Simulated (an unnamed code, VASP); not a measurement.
**Al2Cu in VASP and in the unnamed code**

The input INCAR:

```
SYSTEM = Al2Cu
  ALGO = Fast
  EDIFF = 1E-6
  ENCUT = 520
  GGA = PS
  ISIF = 2
  ISMEAR = 0
  LASPH = .TRUE.
  LCHARG = .TRUE.
  LELF = .TRUE.
  LREAL = .FALSE.
  LVHAR = .TRUE.
  LWAVE = .FALSE.
  NBANDS = 26
  NELM = 100
  PREC = Accurate
  SIGMA = 0.15
```

Contents of KPOINTS:

```
k-points
0
G
  12 10 10
  0 0 0
```

The input POSCAR:

```
Al2Cu
1.0
    4.0841721965      0.0000000000      0.0000000000
    0.0000000000      4.0841721965      2.8463947513
    0.0000000000     -4.0841721965      2.8463947513
Al Cu
4 2
Direct
    0.5000000000      0.7485522281      0.7514477719
    0.5000000000      0.2485522281      0.2514477719
    0.0000000000      0.5061211915     -0.0061211915
    0.0000000000      0.0061211915      0.4938788085
    0.0000000000     -0.0019843271      1.0019843271
    0.0000000000      0.4980156729      0.5019843271
```

Input for the unnamed code:

```yaml
crystal:
  lattice:
    - [4.0841721965, 0.0, 0.0]
    - [0.0, 4.0841721965, 2.8463947513]
    - [0.0, -4.0841721965, 2.8463947513]
  atoms:
    - { symbol: Al, position: [0.5, 0.7485522281, 0.7514477719] }
    - { symbol: Al, position: [0.5, 0.2485522281, 0.2514477719] }
    - { symbol: Al, position: [0.0, 0.5061211915, -0.0061211915] }
    - { symbol: Al, position: [0.0, 0.0061211915, 0.4938788085] }
    - { symbol: Cu, position: [0.0, -0.0019843271, 1.0019843271] }
    - { symbol: Cu, position: [0.0, 0.4980156729, 0.5019843271] }
basis:
  ecutwfc: 420
kpoints:
  mp_grid: { grid: [12, 10, 10] }
hamiltonian:
  xc: pbesol
scf:
  occupations: { method: gaussian, width: 0.15 }
output:
  forces: true
  stress: true
  eigenvalues: true
  write_density: true
  write_potential: true
  elf: true
  volumetric_format: npy
```

Change from the starting cell: mode 17 (354.1 1/cm) frozen in, largest displacement +0.050 Å.

Alike in both runs: task single point; functional PBEsol; k mesh 12 × 10 × 10; occupations gaussian, width 0.15 eV; no spin polarisation.

```csv
,VASP,unnamed code
version,VASP 6.6.1,unnamed code
potentials or method,"VASP PAW PBE potentials, release 64 (Al, Cu)","scalar-relativistic, plane waves, PAW"
plane-wave cutoff (eV),520,420
valence electrons in the cell,34,50
```

The unnamed code gave:

| Property | Result |
| --- | --- |
| gap on the k mesh at the Fermi level (eV) | none |
| pressure (GPa) | 0.3 |
| traceless stress, the component that is largest in VASP (GPa) | -0.38 |
| rms of the force components (eV/Å) | 0.267 |

Task: What did VASP give for the same quantities?

Result: gap on the k mesh at the Fermi level (eV): none; pressure (GPa): 0.0; traceless stress, the component that is largest in VASP (GPa): -0.38; rms of the force components (eV/Å): 0.268.

VASP's potentials were made for PBE, not for PBEsol. Atom by atom the forces differ by 0.002 eV/Å (rms over components). A gap of «none» marks a metal or a gap that the smearing closes. With one functional, cell and mesh, what is left measures potentials, basis and numerics. VASP's potentials hold 34 valence electrons a cell and the unnamed code's 50, so a difference there can come from the potentials and not from the codes.

How long it took:

- unnamed code: 44 s of wall time on 2 threads of an Arm Neoverse V1, started by `dft run input.yaml --threads 2 --pin off --max-ram 5120MiB --backend cpu --events-out ev --progress --plain --runs-dir out`.

Each run was timed once on a host shared with other jobs, which can slow it. A run may also have computed things that aren't shown. The unnamed code was a development build. These times show the scale of the cost.
